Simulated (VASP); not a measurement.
# Ta3Br2 (R-3c) in VASP: relaxation of cell and atoms with PBE

Aim: the relaxation of cell and atoms of Ta3Br2 with PBE.

Program: VASP 6.6.1. These are calculated values, not measurements. Logs are shortened: lines on timing, memory, paths and dates and some standing lists are left out, and cuts for length are marked.

## Step 1: The cell of the first run

Symmetry: R-3c, No. 167, trigonal system. Conventional cell: a = 6.860 Å, b = 6.860 Å, c = 14.719 Å, α = 90.00°, β = 90.00°, γ = 120.00°. Ta (site symmetry 2) has 6 Br at 2.68 to 3.77 Å and 8 Ta at 2.85 to 3.62 Å within 3.8 Å. Br (site symmetry 3) has 6 Ta at 2.68 to 2.77 Å and 1 Br at 2.89 Å within 3.5 Å.

## Step 2: Relaxation of cell and atoms, PBE

INCAR reads:

```
SYSTEM = Ta3Br2
PREC = Accurate
ENCUT = 600
EDIFF = 1E-7
ISMEAR = 0
SIGMA = 0.1
LREAL = .False.
LASPH = .True.
NELM = 60
ALGO = Normal
ISIF = 3
LWAVE = .False.
LCHARG = .False.
GGA = PE
IBRION = 2
NSW = 100
EDIFFG = -0.01
```

KPOINTS reads:

```
Automatic mesh
0
Gamma
  6 6 6
  0 0 0
```

POSCAR reads:

```
Ta3Br2
1.0
    3.4298850878      1.9802450787      4.9063185240
   -3.4298850878      1.9802450787      4.9063185240
    0.0000000000     -3.9604901575      4.9063185240
Ta Br
6 4
Direct
    0.9896475080      0.5103524920      0.7500000000
    0.7500000000      0.9896475080      0.5103524920
    0.5103524920      0.7500000000      0.9896475080
    0.0103524920      0.4896475080      0.2500000000
    0.2500000000      0.0103524920      0.4896475080
    0.4896475080      0.2500000000      0.0103524920
    0.9018329319      0.9018329319      0.9018329319
    0.5981670681      0.5981670681      0.5981670681
    0.0981670681      0.0981670681      0.0981670681
    0.4018329319      0.4018329319      0.4018329319
```

Potentials or basis: VASP PAW PBE potentials, release 64 (Ta_pv, Br).

Command:

```bash
$ cat potpaw_PBE.64/Ta_pv/POTCAR potpaw_PBE.64/Br/POTCAR > POTCAR
$ mpirun -np 1 vasp_std > vasp.out
```

OUTCAR:

```text
SYSTEM = Ta3Br2
   PREC = Accurate
   ENCUT = 600
   EDIFF = 1E-7
   ISMEAR = 0
   LREAL = .False.
   LASPH = .True.
   NELM = 60
   ISIF = 3
   GGA = PE
   IBRION = 2
   NSW = 100
   EDIFFG = -0.01

 ion  position               nearest neighbor table
   1  0.990  0.510  0.750-   9 2.68  10 2.68   7 2.77   8 2.77   2 2.85   3 2.85   4 3.16   4 3.16

   2  0.750  0.990  0.510-  10 2.68   9 2.68   8 2.77   7 2.77   1 2.85   3 2.85   5 3.16   5 3.16

   3  0.510  0.750  0.990-   9 2.68  10 2.68   7 2.77   8 2.77   1 2.85   2 2.85   6 3.16   6 3.16
[... 7 lines left out ...]
   7  0.902  0.902  0.902-   6 2.68   5 2.68   4 2.68   3 2.77   1 2.77   2 2.77
   8  0.598  0.598  0.598-   5 2.68   6 2.68   4 2.68   2 2.77   1 2.77   3 2.77
   9  0.098  0.098  0.098-   3 2.68   2 2.68   1 2.68   6 2.77   4 2.77   5 2.77
  10  0.402  0.402  0.402-   2 2.68   3 2.68   1 2.68   5 2.77   4 2.77   6 2.77

  LATTYP: Found a trigonal (rhomboedric) cell.
 ALAT       =     6.3053504063
 COS(alpha) =     0.4082058298

  Lattice vectors:

 A1 = (   3.4298850878,   1.9802450787,   4.9063185240)
 A2 = (  -3.4298850878,   1.9802450787,   4.9063185240)
 A3 = (   0.0000000000,  -3.9604901575,   4.9063185240)

Analysis of symmetry for initial positions (statically):
=====================================================================
 Subroutine PRICEL returns:
 Original cell was already a primitive cell.

 Routine SETGRP: Setting up the symmetry group for a
 trigonal (rhombohedral) supercell.

 Subroutine GETGRP returns: Found 12 space group operations
 (whereof  6 operations were pure point group operations)
 out of a pool of 12 trial point group operations.

The static configuration has the point symmetry S_6 .
 The point group associated with its full space group is D_3d.

Analysis of symmetry for dynamics (positions and initial velocities):
=====================================================================
 Subroutine PRICEL returns:
 Original cell was already a primitive cell.

 Routine SETGRP: Setting up the symmetry group for a
 trigonal (rhombohedral) supercell.

 Subroutine GETGRP returns: Found 12 space group operations
 (whereof  6 operations were pure point group operations)
 out of a pool of 12 trial point group operations.

The dynamic configuration has the point symmetry S_6 .
 The point group associated with its full space group is D_3d.

 Subroutine INISYM returns: Found 12 space group operations
 (whereof  6 operations are pure point group operations),
 and found     1 'primitive' translations

[... 117 lines left out ...]
   ISYM   =      2    0-nonsym 1-usesym 2-fastsym
   POTIM  = 0.5000    time-step for ionic-motion
   TEBEG  =    0.0;   TEEND  =   0.0 temperature during run
   PSTRESS=    0.0 pullay stress
   NELECT =      94.0000    total number of electrons
   NUPDOWN=      -1.0000    fix difference up-down
   EMIN   =  10.00;   EMAX   =-10.00  energy-range for DOS
   EFERMI =   0.00;   METHOD = LEGACY
   ISMEAR =     0;   SIGMA  =   0.10  broadening in eV -4-tet -1-fermi 0-gaus
   EFERMI_NEDOS =   21; number of points for ismear=-14 and -15
   IALGO  =     38    algorithm
   IMIX   =      4    mixing-type and parameters
     AMIX     =   0.40;   BMIX     =  1.00
     AMIX_MAG =   1.60;   BMIX_MAG =  1.00
  volume/ion in A,a.u.               =      19.99       134.93
  Fermi-wavevector in a.u.,A,eV,Ry     =   1.272963  2.405550 22.047337  1.620434
  Thomas-Fermi vector in A             =   2.405812
   LORBIT       =      0    0 simple, 1 ext, 2 COOP (PROOUT), +10 PAW based schemes
   GGA     = PE    functional components
   LHFCALC =     F    Hartree Fock is set to
   AEXX    =    0.0000 exact exchange contribution
   IVDW    =     0    specifies the selected vdW correction
   LEPSILON=     F    determine dielectric tensor
   LRPA    =     F    only Hartree local field effects (RPA)
 conjugate gradient relaxation of ions
 non-spin polarized calculation
 Gauss-broadening in eV      SIGMA  =   0.10
  energy-cutoff  :      600.00
  volume of cell :      199.94
 maximum number of plane-waves:      6695
   NGX = 25   NGY = 25   NGZ = 25

--------------------------------------- Ionic step        1  -------------------------------------------

 number of electron      94.0000010 magnetization

 Free energy of the ion-electron system (eV)
  ---------------------------------------------------
  ext. energy  EPLUGINS =         0.00000000
  ---------------------------------------------------
  free energy    TOTEN  =       -68.39163036 eV

  energy without entropy =      -68.35290340  energy(sigma->0) =      -68.37226688

------------------------ aborting loop because EDIFF is reached ----------------------------------------

  FORCE on cell =-STRESS in cart. coord.  units (eV):
  Direction    XX          YY          ZZ          XY          YZ          ZX
  --------------------------------------------------------------------------------------
  -------------------------------------------------------------------------------------
  Total       -0.1181251     -0.1181251     -0.0935460      0.0000000      0.0000000      0.0000000
  in kB       -0.9465585     -0.9465585     -0.7496015      0.0000000      0.0000000      0.0000000
  external PRESSURE =      -0.8809062 kB  Pullay stress =       0.0000000 kB
[... 251 lines left out ...]
--------------------------------------- Ionic step        7  -------------------------------------------

 number of electron      94.0000002 magnetization

 Free energy of the ion-electron system (eV)
  ---------------------------------------------------
  ext. energy  EPLUGINS =         0.00000000
  ---------------------------------------------------
  free energy    TOTEN  =       -68.39713093 eV

  energy without entropy =      -68.36155287  energy(sigma->0) =      -68.37934190

 E-fermi :   6.5028     XC(G=0): -11.4154

 val. band max:        6.4654661941   @ k =  -0.1667   0.3333   0.1667
 cond. band min:       6.5038980404   @ k =  -0.3333   0.3333   0.3333
 fundamental gap:      0.0384318463
 Fermi energy:         6.5027778120

 k-point     1 :       0.0000    0.0000    0.0000
  band No.  band energies     occupation
      1     -28.9810      2.00000
      2     -28.9139      2.00000
      3     -28.7999      2.00000
      4     -28.7454      2.00000
      5     -28.7454      2.00000
      6     -28.6809      2.00000
[... 1405 lines left out ...]
     55       8.0576      0.00000
     56       8.1697      0.00000

 [... further k-points ...]

------------------------ aborting loop because EDIFF is reached ----------------------------------------

  FORCE on cell =-STRESS in cart. coord.  units (eV):
  Direction    XX          YY          ZZ          XY          YZ          ZX
  --------------------------------------------------------------------------------------
  -------------------------------------------------------------------------------------
  Total        0.0034733      0.0034733     -0.0117449      0.0000000      0.0000000     -0.0000000
  in kB        0.0276795      0.0276795     -0.0935960      0.0000000      0.0000000     -0.0000000
  external PRESSURE =      -0.0127457 kB  Pullay stress =       0.0000000 kB
[... 25 lines left out ...]
  FREE ENERGIE OF THE ION-ELECTRON SYSTEM (eV)
  ---------------------------------------------------
  free  energy   TOTEN  =       -68.3971309335 eV

  energy  without entropy=      -68.3615528667  energy(sigma->0) =      -68.37934190

 reached required accuracy - stopping structural energy minimisation
```

CONTCAR:

```text
Ta3Br2
   1.00000000000000
     3.4332137154214788    1.9821668627531486    4.9238978983761097
    -3.4332137154214788    1.9821668627531486    4.9238978983761097
    -0.0000000000000000   -3.9643337256067528    4.9238978983762545
  Ta              Br
     6     4
Direct
     0.9873663125803139    0.5126336874196861    0.7500000000000000
     0.7500000000000000    0.9873663125803139    0.5126336874196861
     0.5126336874196861    0.7500000000000000    0.9873663125803139
     0.0126336874196860    0.4873663125803140    0.2500000000000000
     0.2500000000000000    0.0126336874196860    0.4873663125803140
     0.4873663125803140    0.2500000000000000    0.0126336874196860
     0.9021397268527551    0.9021397268527551    0.9021397268527551
     0.5978602731472449    0.5978602731472449    0.5978602731472449
     0.0978602731472448    0.0978602731472448    0.0978602731472448
     0.4021397268527552    0.4021397268527552    0.4021397268527552

  0.00000000E+00  0.00000000E+00  0.00000000E+00
  0.00000000E+00  0.00000000E+00  0.00000000E+00
  0.00000000E+00  0.00000000E+00  0.00000000E+00
  0.00000000E+00  0.00000000E+00  0.00000000E+00
  0.00000000E+00  0.00000000E+00  0.00000000E+00
  0.00000000E+00  0.00000000E+00  0.00000000E+00
  0.00000000E+00  0.00000000E+00  0.00000000E+00
  0.00000000E+00  0.00000000E+00  0.00000000E+00
  0.00000000E+00  0.00000000E+00  0.00000000E+00
  0.00000000E+00  0.00000000E+00  0.00000000E+00
```

Wall time 34 min (1 thread of Intel Xeon Platinum 8488C (Sapphire Rapids), shared host); peak memory 0.58 GiB.

What came out:

| Quantity | Value |
| --- | --- |
| Free energy | -68.3971 eV |
| Relaxed volume | 20.10 Å³/atom |
| Relaxed cell | a = 6.321 Å, b = 6.321 Å, c = 6.321 Å, α = 65.79°, β = 65.79°, γ = 65.79° |
| Space group after relaxing (to 0.1 Å) | R-3c (No. 167) |
| Energy gained by relaxing | 0.6 meV/atom |
| Ionic steps | 7 |
| Pressure after relaxing | 0.0 GPa |
| Largest force after relaxing | 0.006 eV/Å |
| Band gap on the k mesh | zero (bands 47 and 48 overlap by 1.14 eV) |

Forces in eV/Å, atoms in the order of the input:
```
Ta   0.000  0.000  0.000
Ta   0.000  0.000  0.000
Ta   0.000  0.000  0.000
Ta   0.000  0.000  0.000
Ta   0.000  0.000  0.000
Ta   0.000  0.000  0.000
Br   0.000  0.000  0.006
Br   0.000  0.000 -0.006
Br   0.000  0.000 -0.006
Br   0.000  0.000  0.006
```

Step by step:
| step | energy change (eV) | largest force (eV/Å) | pressure (GPa) | volume (Å³) |
| --- | --- | --- | --- | --- |
| 1 | 0.0000 | 0.1185 | -0.09 | 199.94 |
| 2 | -0.0025 | 0.0400 | 0.34 | 199.62 |
| 3 | -0.0026 | 0.0324 | 0.43 | 199.56 |
| 4 | -0.0043 | 0.0313 | 0.23 | 200.14 |
| 5 | -0.0050 | 0.0297 | -0.01 | 200.87 |
| 6 | -0.0054 | 0.0187 | 0.00 | 200.96 |
| 7 | -0.0055 | 0.0064 | 0.00 | 201.05 |

Final structure:
```cif
data_structure
_symmetry_space_group_name_H-M 'P 1'
_symmetry_Int_Tables_number 1
_cell_length_a 6.3214
_cell_length_b 6.3214
_cell_length_c 6.3214
_cell_angle_alpha 65.791
_cell_angle_beta 65.791
_cell_angle_gamma 65.791
_cell_volume 201.05
loop_
_atom_site_label
_atom_site_type_symbol
_atom_site_fract_x
_atom_site_fract_y
_atom_site_fract_z
_atom_site_occupancy
Ta1 Ta 0.98737 0.51263 0.75000 1
Ta2 Ta 0.75000 0.98737 0.51263 1
Ta3 Ta 0.51263 0.75000 0.98737 1
Ta4 Ta 0.01263 0.48737 0.25000 1
Ta5 Ta 0.25000 0.01263 0.48737 1
Ta6 Ta 0.48737 0.25000 0.01263 1
Br1 Br 0.90214 0.90214 0.90214 1
Br2 Br 0.59786 0.59786 0.59786 1
Br3 Br 0.09786 0.09786 0.09786 1
Br4 Br 0.40214 0.40214 0.40214 1
```

Caveat: spin-orbit coupling is left out, which moves the levels of the heavy elements.

The gap in the log of VASP goes by the Fermi energy; the results here count the filled bands.